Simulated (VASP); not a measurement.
Set up this calculation in VASP 6.6.1, as the native input.

```
Task                   : single point
Functional             : r2SCAN
Potentials or basis    : VASP PAW PBE potentials, release 64 (Ba_sv, S)
Cutoff                 : 550 eV
k mesh                 : 7 × 7 × 7
Occupations            : fermi-dirac, width 0.02 eV
Spin                   : no spin polarisation
Dipole correction      : no
Further INCAR settings : ALGO = Normal; EDIFF = 1e-06; NBANDS = 15
```

Crystal: BaS.

```
CELL_PARAMETERS angstrom
0.00000 3.22568 3.22568
3.22568 0.00000 3.22568
3.22568 3.22568 0.00000
ATOMIC_POSITIONS crystal
Ba 0.00000 0.00000 0.00000
S 0.50000 0.50000 0.50000
```

The input as run:

POSCAR

```
BaS
1.0
    0.0000000000      3.2256756180      3.2256756180
    3.2256756180      0.0000000000      3.2256756180
    3.2256756180      3.2256756180      0.0000000000
Ba S
1 1
Direct
    0.0000000000      0.0000000000      0.0000000000
    0.5000000000      0.5000000000      0.5000000000
```

INCAR.step1

```
PREC     = Accurate       # precision mode
ENCUT    = 550            # plane-wave cutoff, eV
ISMEAR   = -1             # smearing method
SIGMA    = 0.02           # smearing width, eV
LREAL    = F              # projectors in reciprocal space
LASPH    = T              # aspherical terms in the spheres
NELM     = 120            # most SCF steps
NBANDS   = 15             # bands
GGA      = PE             # functional
ALGO     = Normal         # electronic algorithm
EDIFF    = 1E-5           # SCF threshold, eV
LWAVE    = T              # write WAVECAR
LCHARG   = F              # write CHGCAR
GGA_COMPAT= F
```

INCAR.step2

```
PREC     = Accurate       # precision mode
ENCUT    = 550            # plane-wave cutoff, eV
EDIFF    = 1E-6           # SCF threshold, eV
ISMEAR   = -1             # smearing method
SIGMA    = 0.02           # smearing width, eV
LREAL    = F              # projectors in reciprocal space
LASPH    = T              # aspherical terms in the spheres
NELM     = 120            # most SCF steps
ALGO     = Normal         # electronic algorithm
ISIF     = 2              # what is computed and relaxed
LWAVE    = F              # write WAVECAR
LCHARG   = T              # write CHGCAR
METAGGA  = R2SCAN         # meta-GGA
LMIXTAU  = T            
LELF     = T              # ELF
LVHAR    = T            
NBANDS   = 15             # bands
ISTART   = 1            
GGA_COMPAT= F
```

KPOINTS

```
Automatic mesh
0
Gamma
  7 7 7
```

Potentials or basis: VASP PAW PBE potentials, release 64 (Ba_sv, S).

Run with:

```console
$ cat potpaw_PBE.64/Ba_sv/POTCAR potpaw_PBE.64/S/POTCAR > POTCAR
$ cp INCAR.step1 INCAR
$ mpirun -np 1 vasp_std > vasp.out
$ cp INCAR.step2 INCAR
$ mpirun -np 1 vasp_std > vasp.out
```

Results of the run:

```
Pressure               : 0.0 GPa
Band gap on the k mesh : 2.57 eV (least direct gap 2.73 eV)
```

Caveat: the PAW data sets were made with another functional, which shifts forces and pressure a little; spin-orbit coupling is left out, which moves the levels of the heavy elements; an odd mesh through Γ misses points on the zone boundary, where band edges can lie.

It took 2.2 min on 1 thread of Intel Xeon 8259CL (shared host), peak memory 0.22 GiB.
